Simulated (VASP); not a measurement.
Here is a VASP 6.6.1 calculation.

File INCAR:

```
PREC     = Accurate       # precision mode
ENCUT    = 520            # plane-wave cutoff, eV
EDIFF    = 1E-8           # SCF threshold, eV
ISMEAR   = 0              # smearing method
SIGMA    = 0.05           # smearing width, eV
LREAL    = False          # projectors in reciprocal space
LASPH    = True           # aspherical terms in the spheres
NELM     = 80             # most SCF steps
ALGO     = Normal         # electronic algorithm
ISIF     = 2              # what is computed and relaxed
LWAVE    = False          # write WAVECAR
LCHARG   = False          # write CHGCAR
GGA      = PS             # functional
NBANDS   = 19             # bands
IBRION   = 8              # ionic algorithm
NSW      = 1              # ionic steps
```

Contents of KPOINTS:

```
regular mesh
0
Gamma
  8 8 8
```

POSCAR

```
CeO2
1.0
    0.0000000000      2.6990111848      2.6990111848
    2.6990111848      0.0000000000      2.6990111848
    2.6990111848      2.6990111848      0.0000000000
Ce O
1 2
Direct
    0.0000000000      0.0000000000      0.0000000000
    0.2500000000      0.2500000000      0.2500000000
    0.7500000000      0.7500000000      0.7500000000
```

Potentials or basis: VASP PAW PBE potentials, release 64 (Ce, O).

The run is started by

```bash
$ cat potpaw_PBE.64/Ce/POTCAR potpaw_PBE.64/O/POTCAR > POTCAR
$ mpirun -np 1 vasp_std > vasp.out
```

(1) What does it give for the highest phonon frequency at Γ, LO-TO splitting left out?

Answers

(1) 434 cm⁻¹.

Caveat: the run has no spin polarisation.

Timing: the PBEsol phonon run behind this took 2.1 min of wall time on one MPI rank of Intel Xeon 6975P-C (Granite Rapids). The host was shared with other jobs, which can slow a run.
